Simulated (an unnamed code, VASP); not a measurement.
One calculation of Hf2PbO3, two programs

INCAR

```
SYSTEM = Hf2PbO3
  PREC = Accurate
  ENCUT = 600
  EDIFF = 1E-6
  ISMEAR = 0
  SIGMA = 0.1
  LREAL = .False.
  LASPH = .True.
  NELM = 80
  ALGO = Normal
  ISIF = 3
  LWAVE = .False.
  LCHARG = .False.
  GGA = PE
  IBRION = 2
  NSW = 90
  EDIFFG = -0.04
```

File KPOINTS:

```
Automatic mesh
0
Gamma
  6 6 6
  0 0 0
```

Contents of POSCAR:

```
Hf2PbO3
1.0
    2.6631347100      1.5375615400      4.2061862300
   -2.6631347100      1.5375615400      4.2061862300
    0.0000000000     -3.0751230800      4.2061862300
Hf Pb O
2 1 3
Direct
    0.6258687400      0.6258687400      0.6258687400
    0.3741312600      0.3741312600      0.3741312600
    0.0000000000      0.0000000000      0.0000000000
    0.0000000000      0.5000000000      0.0000000000
    0.5000000000      0.0000000000      0.0000000000
    0.0000000000      0.0000000000      0.5000000000
```

Input for the unnamed code:

```yaml
crystal:
  lattice:
    - [2.66313471, 1.53756154, 4.20618623]
    - [-2.66313471, 1.53756154, 4.20618623]
    - [0.0, -3.07512308, 4.20618623]
  atoms:
    - { symbol: Hf, position: [0.62586874, 0.62586874, 0.62586874] }
    - { symbol: Hf, position: [0.37413126, 0.37413126, 0.37413126] }
    - { symbol: Pb, position: [0.0, 0.0, 0.0] }
    - { symbol: O, position: [0.0, 0.5, 0.0] }
    - { symbol: O, position: [0.5, 0.0, 0.0] }
    - { symbol: O, position: [0.0, 0.0, 0.5] }
basis:
  ecutwfc: 420
kpoints:
  mp_grid: { grid: [6, 6, 6] }
hamiltonian:
  xc: pbe
scf:
  occupations: { method: gaussian, width: 0.1 }
  lower_state_search: "off"
output:
  forces: true
  stress: true
  eigenvalues: true
relax:
  adjacent_minimum: "off"
  f_tol: 0.04
  max_steps: 70
  cell: { stress_tol: 0.4 }
```

Change from the starting cell: species swapped into the Ho2Al3Fe type (R-3m, No. 166).

Alike in both runs: task relaxation of cell and atoms; functional PBE; k mesh 6 × 6 × 6; occupations gaussian, width 0.1 eV; no spin polarisation.

|  | VASP | unnamed code |
| --- | --- | --- |
| version | VASP 6.6.1 | unnamed code |
| potentials or method | VASP PAW PBE potentials, release 64 (Hf_pv, Pb_d, O), cutoff 600 eV | scalar-relativistic, plane waves, PAW |
| valence electrons in the cell | 52 | 84 |

```csv
,VASP,unnamed code,unnamed code less VASP
"gap on the k mesh at the Fermi level, each at its own relaxed structure (eV)",none,none,-
relaxed volume (Å³/atom),21.86,22.14,+0.284
relaxed cell length with the largest relative difference (Å),5.970,6.010,+0.0404
```

A gap of «none» marks a metal or a gap that the smearing closes. VASP's potentials hold 52 valence electrons a cell and the unnamed code's 84, so a difference there can come from the potentials and not from the codes.

Neither program's run includes spin-orbit coupling. Noted on VASP's run: the volume moved by over 15 %.

Time and hardware:

|  | unnamed code | VASP |
| --- | --- | --- |
| wall time | 209 s | not given |
| run on | 1 thread | 1 core |
| processor | Arm Neoverse V2 | Intel Xeon 6975P-C (Granite Rapids) |
| launch command | `dft run input.yaml --threads 1 --pin off --max-ram 2560MiB --backend cpu --events-out ev --progress --plain --runs-dir out` | `mpirun -np 1 vasp_std > vasp.out` |

Each run was timed once on a shared host, so it is rough. The unnamed code's time covers its whole relaxation, of 18 steps. The unnamed code was a development build.
